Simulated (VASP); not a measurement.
# Si8Ni8O (a cell with a defect) in VASP: further runs

Si8Ni8O (a cell with a defect) is run at these levels: PBE, LDA; tasks: single point.

Program: VASP 6.6.1. These are calculated values, not measurements. Logs are shortened: lines on timing, memory, paths and dates and some standing lists are left out, and cuts for length are marked.

### Step 1. The cell of the first run

The cell holds a defect, 17 atoms: a = 6.549 Å, b = 7.599 Å, c = 6.160 Å, α = 55.66°, β = 73.38°, γ = 50.96°.

### Step 2. Single point, PBE

INCAR reads:

```
SYSTEM = Si8Ni8O
ALGO = Normal
EDIFF = 1E-6
ENCUT = 520
GGA = PE
GGA_COMPAT = .False.
ISIF = 2
ISMEAR = 1
LASPH = .True.
LCHARG = .False.
LREAL = .False.
LWAVE = .False.
NBANDS = 73
NELM = 120
PREC = Accurate
SIGMA = 0.1
```

KPOINTS reads:

```
k-points
0
Gamma
  4 4 4
  0 0 0
```

POSCAR reads:

```
Si8Ni8O
1.0
    0.0000000000      3.3970617500      5.5985038700
    5.1384089300      0.0000000000      5.5985038700
    5.1384089300      3.3970617500      0.0000000000
Si Ni O
8 8 1
Direct
    0.2095440662      0.3402471051      0.4687918516
    0.7533970063      0.8352025922      0.9838955231
    0.2914299045      0.1553133787      0.0418163192
    0.7471899254      0.6608012420      0.5251613941
    0.1391697263      0.7741174873      0.5709045018
    0.6882338842      0.2328843502      0.0672869715
    0.3608482833      0.7221657042      0.9386762249
    0.8121294921      0.2624843940      0.4406357837
    0.2145632974      0.4865241879      0.0262966163
    0.6932021578      0.9885517926      0.5292012913
    0.2864616857      0.0092785761      0.4834474865
    0.8063946019      0.5078806350      0.9796500586
    0.0295874800      0.7744101781      0.2396066258
    0.4235521879      0.3530704779      0.6531485815
    0.4708138242      0.7213289617      0.2701020570
    1.0767000800      0.1426517609      0.8585608849
    0.7521938449      0.2462836287      0.7530054645
```

Potentials or basis: VASP PAW PBE potentials, release 64 (Si, Ni, O).

Command:

```console
> cat potpaw_PBE.64/Si/POTCAR potpaw_PBE.64/Ni/POTCAR potpaw_PBE.64/O/POTCAR > POTCAR
> mpirun -np 1 vasp_std > vasp.out
```

OUTCAR:

```text
SYSTEM = Si8Ni8O
   EDIFF = 1E-6
   ENCUT = 520
   GGA = PE
   ISIF = 2
   ISMEAR = 1
   LASPH = .True.
   LREAL = .False.
   NELM = 120
   PREC = Accurate

 ion  position               nearest neighbor table
   1  0.210  0.340  0.469-  14 2.11  11 2.18  13 2.25  16 2.27   9 2.29  10 2.49   4 2.51   3 3.04
                             8 3.08
   2  0.753  0.835  0.984-  12 2.30  15 2.39  13 2.39  10 2.39   9 2.41   3 2.51  14 2.66   4 2.81
                             5 3.04   6 3.10
   3  0.291  0.155  0.042-  16 2.11   9 2.18  15 2.25  14 2.27  11 2.29  12 2.50   2 2.51   1 3.04
                             6 3.06
   4  0.747  0.661  0.525-  10 2.30  13 2.39  15 2.39  12 2.39  11 2.41   1 2.51  16 2.66   2 2.81
                             7 3.05   8 3.11
   5  0.139  0.774  0.571-  14 2.27  11 2.28  10 2.28   9 2.33  13 2.35  15 2.40   8 2.57   7 2.75
                             2 3.04
   6  0.688  0.233  0.067-  17 1.82  16 2.35  10 2.36  13 2.37   9 2.40  12 2.40   7 2.58   8 2.81
                            14 2.87   3 3.06   2 3.10
   7  0.361  0.722  0.939-  16 2.27   9 2.28  12 2.28  11 2.32  15 2.35  13 2.40   6 2.58   5 2.75
                             4 3.05
   8  0.812  0.262  0.441-  17 1.80  12 2.35  14 2.36  15 2.38  10 2.40  11 2.41   5 2.57   6 2.81
                            16 2.89   1 3.08   4 3.11
   9  0.215  0.487  0.026-   3 2.18   7 2.28   1 2.29   5 2.33   6 2.40   2 2.41  13 2.64  12 2.66
                            14 2.70  11 2.90
  10  0.693  0.989  0.529-   5 2.28   4 2.30   6 2.36   2 2.39   8 2.40   1 2.49  14 2.61  11 2.66
                            13 2.68  12 2.81
  11  0.286  0.009  0.483-   1 2.18   5 2.28   3 2.29   7 2.32   8 2.41   4 2.41  15 2.64  10 2.66
                            16 2.71   9 2.90
  12  0.806  0.508  0.980-   7 2.28   2 2.30   8 2.35   4 2.39   6 2.40   3 2.50  16 2.60   9 2.66
                            15 2.68  10 2.81
  13  0.030  0.774  0.240-   1 2.25   5 2.35   6 2.37   4 2.39   2 2.39   7 2.40  16 2.59   9 2.64
                            10 2.68  15 2.70  14 2.75
  14  0.424  0.353  0.653-  17 1.91   1 2.11   3 2.27   5 2.27   8 2.36  15 2.59  10 2.61   2 2.66
                             9 2.70  13 2.75   6 2.87
  15  0.471  0.721  0.270-   3 2.25   7 2.35   8 2.38   2 2.39   4 2.39   5 2.40  14 2.59  11 2.64
                            12 2.68  13 2.70  16 2.74
  16  0.077  0.143  0.859-  17 1.91   3 2.11   1 2.27   7 2.27   6 2.35  13 2.59  12 2.60   4 2.66
                            11 2.71  15 2.74   8 2.89
  17  0.752  0.246  0.753-   8 1.80   6 1.82  14 1.91  16 1.91

  LATTYP: Found a face centered orthorhombic cell.
 ALAT       =     6.7941235000
 B/A-ratio  =     1.5126039231
 C/A-ratio  =     1.6480430095

  Lattice vectors:

 A1 = (   5.1384089300,   0.0000000000,  -5.5985038700)
 A2 = (   0.0000000000,   3.3970617500,  -5.5985038700)
 A3 = (   5.1384089300,   3.3970617500,   0.0000000000)

Analysis of symmetry for initial positions (statically):
=====================================================================
 Subroutine PRICEL returns:
 Original cell was already a primitive cell.

 Routine SETGRP: Setting up the symmetry group for a
 face centered orthorhombic supercell.

 Subroutine GETGRP returns: Found  1 space group operations
 (whereof  1 operations were pure point group operations)
 out of a pool of  8 trial point group operations.

The static configuration has the point symmetry C_1 .

Analysis of symmetry for dynamics (positions and initial velocities):
=====================================================================
 Subroutine PRICEL returns:
 Original cell was already a primitive cell.

 Routine SETGRP: Setting up the symmetry group for a
 face centered orthorhombic supercell.

 Subroutine GETGRP returns: Found  1 space group operations
 (whereof  1 operations were pure point group operations)
 out of a pool of  8 trial point group operations.

The dynamic configuration has the point symmetry C_1 .

 Subroutine INISYM returns: Found  1 space group operations
 (whereof  1 operations are pure point group operations),
 and found     1 'primitive' translations

----------------------------------------------------------------------------------------

                                     Primitive cell

  volume of cell :     195.4493

  direct lattice vectors                    reciprocal lattice vectors
     0.000000000  3.397061750  5.598503870    -0.097306385  0.147186020  0.089309575
[... 50 lines left out ...]
 Grid dimensions read from file:
 generate k-points for:    4    4    4

 Generating k-lattice:

  Cartesian coordinates                     Fractional coordinates (reciprocal lattice)
    -0.024326596  0.036796505  0.022327394     0.250000000  0.000000000  0.000000000
     0.024326596 -0.036796505  0.022327394     0.000000000  0.250000000  0.000000000
     0.024326596  0.036796505 -0.022327394     0.000000000  0.000000000  0.250000000

  Length of vectors
     0.049439646  0.049439646  0.049439646

  Shift w.r.t. Gamma in fractional coordinates (k-lattice)
     0.000000000  0.000000000  0.000000000

 Subroutine IBZKPT returns following result:
 ===========================================

 Found     36 irreducible k-points:

 Following reciprocal coordinates:
            Coordinates               Weight
  0.000000  0.000000  0.000000      1.000000
  0.250000  0.000000  0.000000      2.000000
  0.000000  0.000000  0.250000      2.000000
 -0.250000 -0.250000 -0.250000      2.000000
  0.000000  0.250000  0.000000      2.000000
  0.500000  0.000000  0.000000      1.000000
[... 16 lines left out ...]
 -0.250000  0.000000  0.250000      2.000000
  0.250000  0.500000  0.250000      2.000000
 [... further k-points ...]
   k-points           NKPTS =     36   k-points in BZ     NKDIM =     36   number of bands    NBANDS=     73
   number of dos      NEDOS =    301   number of ions     NIONS =     17
   total plane-waves  NPLWV = 144000
   dimension x,y,z NGX =    50 NGY =   60 NGZ =   48
   dimension x,y,z NGXF=   100 NGYF=  120 NGZF=   96
   ions per type =               8   8   1
   NGX,Y,Z   is equivalent  to a cutoff of  12.69, 13.13, 12.95 a.u.
   NGXF,Y,Z  is equivalent  to a cutoff of  25.39, 26.25, 25.91 a.u.
 SYSTEM =  Si8Ni8O
   PREC   = accura    normal or accurate (medium, high low for compatibility)
   ISTART =      0    job   : 0-new  1-cont  2-samecut
   ICHARG =      2    charge: 1-file 2-atom 10-const
   ISPIN  =      1    spin polarized calculation?
   LNONCOLLINEAR =      F non collinear calculations
   LSORBIT =      F    spin-orbit coupling
   LASPH  =      T    aspherical Exc in radial PAW
   ENCUT  =  520.0 eV  38.22 Ry    6.18 a.u.  12.18 14.13 11.45*2*pi/ulx,y,z
   NELM   =    120;   NELMIN=  2; NELMDL= -5     # of ELM steps
   EDIFF  = 0.1E-05   stopping-criterion for ELM
   LREAL  =      F    real-space projection
   EDIFFG = 0.1E-04   stopping-criterion for IOM
   NSW    =      0    number of steps for IOM
   IBRION =     -1    ionic relax: 0-MD 1-quasi-New 2-CG
   NFREE  =      0    steps in history (QN), initial steepest desc. (CG)
   ISIF   =      2    stress and relaxation
   ISYM   =      2    0-nonsym 1-usesym 2-fastsym
   POTIM  = 0.5000    time-step for ionic-motion
   TEBEG  =    0.0;   TEEND  =   0.0 temperature during run
   PSTRESS=    0.0 pullay stress
   NELECT =     118.0000    total number of electrons
   NUPDOWN=      -1.0000    fix difference up-down
   EMIN   =  10.00;   EMAX   =-10.00  energy-range for DOS
   EFERMI =   0.00;   METHOD = LEGACY
   ISMEAR =     1;   SIGMA  =   0.10  broadening in eV -4-tet -1-fermi 0-gaus
   EFERMI_NEDOS =   21; number of points for ismear=-14 and -15
   IALGO  =     38    algorithm
   IMIX   =      4    mixing-type and parameters
     AMIX     =   0.40;   BMIX     =  1.00
     AMIX_MAG =   1.60;   BMIX_MAG =  1.00
  volume/ion in A,a.u.               =      11.50        77.59
  Fermi-wavevector in a.u.,A,eV,Ry     =   1.383643  2.614707 26.047928  1.914469
  Thomas-Fermi vector in A             =   2.508222
   LORBIT       =      0    0 simple, 1 ext, 2 COOP (PROOUT), +10 PAW based schemes
   GGA     = PE    functional components
   LHFCALC =     F    Hartree Fock is set to
   AEXX    =    0.0000 exact exchange contribution
   IVDW    =     0    specifies the selected vdW correction
   LEPSILON=     F    determine dielectric tensor
   LRPA    =     F    only Hartree local field effects (RPA)
 non-spin polarized calculation
 Methfessel and Paxton  Order N= 1 SIGMA  =   0.10
  energy-cutoff  :      520.00
  volume of cell :      195.45
 maximum number of plane-waves:      5282
 NGX is ok and might be reduce to    50
   NGX = 25   NGY = 29   NGZ = 23

 number of electron     118.0000002 magnetization

 Free energy of the ion-electron system (eV)
  ---------------------------------------------------
  ext. energy  EPLUGINS =         0.00000000
  ---------------------------------------------------
  free energy    TOTEN  =       -98.66556508 eV

  energy without entropy =      -98.66630370  energy(sigma->0) =      -98.66581129

 E-fermi :  10.6602     XC(G=0): -12.3314

 val. band max:       10.6558579878   @ k =   0.2500   0.5000   0.5000
 cond. band min:      10.6666148812   @ k =   0.5000   0.2500   0.2500
 fundamental gap:      0.0107568934
 Fermi energy:        10.6601739463

 k-point     1 :       0.0000    0.0000    0.0000
  band No.  band energies     occupation
      1     -10.7770      2.00000
      2      -1.9804      2.00000
      3      -0.3481      2.00000
      4       1.0060      2.00000
      5       1.2195      2.00000
      6       1.9304      2.00000
[... 1765 lines left out ...]
     70      14.0477      0.00000
     71      14.4839      0.00000

 [... further k-points ...]

 [bands above 71 left out]

------------------------ aborting loop because EDIFF is reached ----------------------------------------

  FORCE on cell =-STRESS in cart. coord.  units (eV):
  Direction    XX          YY          ZZ          XY          YZ          ZX
  --------------------------------------------------------------------------------------
  -------------------------------------------------------------------------------------
  Total        6.2986362     13.6498838     19.9698668      1.9847361      2.6604564      3.5881513
  in kB       51.6324843    111.8936534    163.7011263     16.2696892     21.8088436     29.4135369
  external PRESSURE =     109.0757547 kB  Pullay stress =       0.0000000 kB

 VOLUME and BASIS-vectors are now :
 -----------------------------------------------------------------------------
  energy-cutoff  :      520.00
  volume of cell :      195.45
      direct lattice vectors                 reciprocal lattice vectors
     0.000000000  3.397061750  5.598503870    -0.097306385  0.147186020  0.089309575
     5.138408930  0.000000000  5.598503870     0.097306385 -0.147186020  0.089309575
     5.138408930  3.397061750  0.000000000     0.097306385  0.147186020 -0.089309575

 POSITION                                       TOTAL-FORCE (eV/Angst)
 -----------------------------------------------------------------------------------
      4.15717      2.30435      3.07801        -0.016809     -0.028722     -0.017230
      9.34727      5.90169      8.89378         0.008471      0.002941      0.002194
      1.01293      1.13206      2.50109         0.011739      0.026825     -0.001207
      6.09396      4.32226      7.88264        -0.012250      0.003608     -0.014179
      6.91127      2.41217      5.11304         0.007655     -0.003317      0.009355
      1.54240      2.56655      5.15688        -0.009662     -0.017797      0.001797
[... 9 lines left out ...]
      5.14464      3.17714      1.22804        -0.018765     -0.005226      0.024527
      5.13476      5.11326      5.58998         0.043485      0.038217      0.004948
 -----------------------------------------------------------------------------------
    total drift:                                0.000176      0.000039      0.000001

  FREE ENERGIE OF THE ION-ELECTRON SYSTEM (eV)
  ---------------------------------------------------
  free  energy   TOTEN  =       -98.6655650840 eV

  energy  without entropy=      -98.6663036971  energy(sigma->0) =      -98.66581129
```

It took 37 min on 1 thread of Intel Xeon 8259CL, shared host; peak memory 0.62 GiB.

What came out:

| Item | Value |
| --- | --- |
| Free energy | -98.6656 eV |
| Pressure | 10.9 GPa |
| Largest force | 0.058 eV/Å |
| Band gap on the k mesh | zero (bands 59 and 60 overlap by 0.40 eV) |

Forces in eV/Å, atoms in the order of the input:
```
Si  -0.017 -0.029 -0.017
Si   0.008  0.003  0.002
Si   0.012  0.027 -0.001
Si  -0.012  0.004 -0.014
Si   0.008 -0.003  0.009
Si  -0.010 -0.018  0.002
Si  -0.005  0.003 -0.002
Si  -0.020  0.010  0.014
Ni   0.015 -0.003  0.002
Ni   0.018 -0.007 -0.007
Ni  -0.009  0.005 -0.007
Ni  -0.010  0.016  0.005
Ni   0.000 -0.002  0.016
Ni   0.000 -0.038 -0.018
Ni  -0.003  0.000 -0.013
Ni  -0.019 -0.005  0.025
O    0.043  0.038  0.005
```

Levels at points of the mesh, in eV from the Fermi level:
| k point | band 57 | band 58 | band 59 | band 60 | band 61 | band 62 |
| --- | --- | --- | --- | --- | --- | --- |
| (0.00, 0.00, 0.00) | -1.06 | -0.46 | -0.35 | 0.46 | 0.75 | 1.52 |
| (0.50, 0.00, 0.00) | -0.85 | -0.55 | -0.23 | -0.08 | 0.48 | 0.72 |
| (0.00, 0.00, 0.50) | -0.78 | -0.51 | -0.32 | 0.04 | 0.29 | 0.80 |
| (0.50, 0.50, 0.50) | -0.79 | -0.72 | -0.46 | -0.07 | 0.33 | 0.72 |
| (0.00, 0.50, 0.00) | -0.85 | -0.50 | -0.33 | -0.11 | 0.57 | 0.76 |
| (0.50, 0.50, 0.00) | -0.81 | -0.37 | -0.23 | 0.08 | 0.21 | 0.34 |
| (0.50, 0.00, 0.50) | -0.63 | -0.60 | -0.41 | 0.53 | 0.90 | 0.99 |
| (0.00, 0.50, 0.50) | -0.76 | -0.41 | 0.29 | 0.39 | 0.56 | 0.95 |

Caveat: the run has no spin polarisation. Spin polarisation is off, so any magnetic state and its effect on volume and gap are missing.

### Step 3. Single point, LDA

INCAR reads:

```
ALGO = Normal
EDIFF = 1E-6
ENCUT = 520
GGA = CA
GGA_COMPAT = False
ISIF = 2
ISMEAR = 1
LASPH = True
LCHARG = True
LELF = True
LREAL = False
LVHAR = True
LWAVE = False
NBANDS = 73
NELM = 120
PREC = Accurate
SIGMA = 0.1
```

KPOINTS reads:

```
k-points
0
Gamma
  4 4 4
```

POSCAR reads:

```
Si8Ni8O
1.0
    0.0000000000      3.3970617500      5.5985038700
    5.1384089300      0.0000000000      5.5985038700
    5.1384089300      3.3970617500      0.0000000000
Si Ni O
8 8 1
Direct
    0.2095440400      0.3402470400      0.4687918500
    0.7533970200      0.8352025600      0.9838956100
    0.2914298700      0.1553133700      0.0418163500
    0.7471900500      0.6608011800      0.5251614100
    0.1391697900      0.7741174700      0.5709045500
    0.6882339400      0.2328843500      0.0672870300
    0.3608483100      0.7221656700      0.9386763000
    0.8121294800      0.2624843300      0.4406359200
    0.2145632600      0.4865241600      0.0262966500
    0.6932022900      0.9885517100      0.5292012900
    0.2864617100      0.0092785700      0.4834475500
    0.8063946100      0.5078805400      0.9796500900
    0.0295875200      0.7744101200      0.2396065900
    0.4235522900      0.3530704400      0.6531485600
    0.4708138200      0.7213288900      0.2701022100
    1.0767001400      0.1426516900      0.8585609300
    0.7521938000      0.2462836100      0.7530054000
```

Potentials or basis: VASP PAW LDA potentials, release 64 (Si, Ni, O).

Command:

```console
> cat potpaw_LDA.64/Si/POTCAR potpaw_LDA.64/Ni/POTCAR potpaw_LDA.64/O/POTCAR > POTCAR
> mpirun -np 1 vasp_std > vasp.out
```

Wall time 38 min (1 thread of Intel Xeon 8259CL, shared host); peak memory 0.53 GiB.

It converged, with:

```yaml
Free_energy: -114.7974 eV
Pressure: -0.4 GPa
Largest_force: 0.250 eV/Å
Band_gap_on_the_k_mesh: zero (bands 59 and 60 overlap by 0.40 eV)
```

Forces in eV/Å, atoms in the order of the input:
```
Si  -0.074  0.120  0.072
Si  -0.185  0.036 -0.058
Si   0.068 -0.123 -0.090
Si   0.182 -0.031  0.048
Si  -0.193  0.025 -0.036
Si  -0.235  0.005  0.084
Si   0.196 -0.025  0.043
Si   0.209 -0.005 -0.070
Ni  -0.014  0.003  0.026
Ni  -0.041  0.047  0.088
Ni   0.016  0.000 -0.027
Ni   0.050 -0.039 -0.093
Ni  -0.024  0.048 -0.031
Ni  -0.033  0.083  0.111
Ni   0.021 -0.052  0.034
Ni   0.014 -0.124 -0.108
O    0.044  0.033  0.005
```

Stress tensor (GPa, compression positive):
```
-6.12  1.40  2.66
 1.40  0.28  1.87
 2.66  1.87  4.75
```

Levels at points of the mesh, in eV from the Fermi level:
| k point | band 56 | band 57 | band 58 | band 59 | band 60 | band 61 | band 62 | band 63 |
| --- | --- | --- | --- | --- | --- | --- | --- | --- |
| (0.00, 0.00, 0.00) | -1.24 | -1.07 | -0.46 | -0.35 | 0.48 | 0.75 | 1.51 | 2.09 |
| (0.50, 0.00, 0.00) | -1.07 | -0.86 | -0.55 | -0.23 | -0.07 | 0.47 | 0.71 | 1.03 |
| (0.00, 0.00, 0.50) | -0.84 | -0.79 | -0.51 | -0.32 | 0.04 | 0.30 | 0.80 | 1.12 |
| (0.50, 0.50, 0.50) | -1.00 | -0.81 | -0.71 | -0.45 | -0.08 | 0.33 | 0.71 | 1.01 |
| (0.00, 0.50, 0.00) | -0.87 | -0.85 | -0.50 | -0.33 | -0.10 | 0.57 | 0.76 | 1.02 |
| (0.50, 0.50, 0.00) | -1.22 | -0.82 | -0.36 | -0.23 | 0.08 | 0.20 | 0.34 | 1.09 |
| (0.50, 0.00, 0.50) | -0.83 | -0.64 | -0.60 | -0.41 | 0.54 | 0.91 | 1.00 | 1.84 |
| (0.00, 0.50, 0.50) | -1.05 | -0.76 | -0.41 | 0.29 | 0.40 | 0.58 | 0.93 | 1.20 |

Caveat: the run has no spin polarisation. With open d or f shells a metallic result of LDA can be an artefact of self-interaction; +U or a hybrid may open a gap.
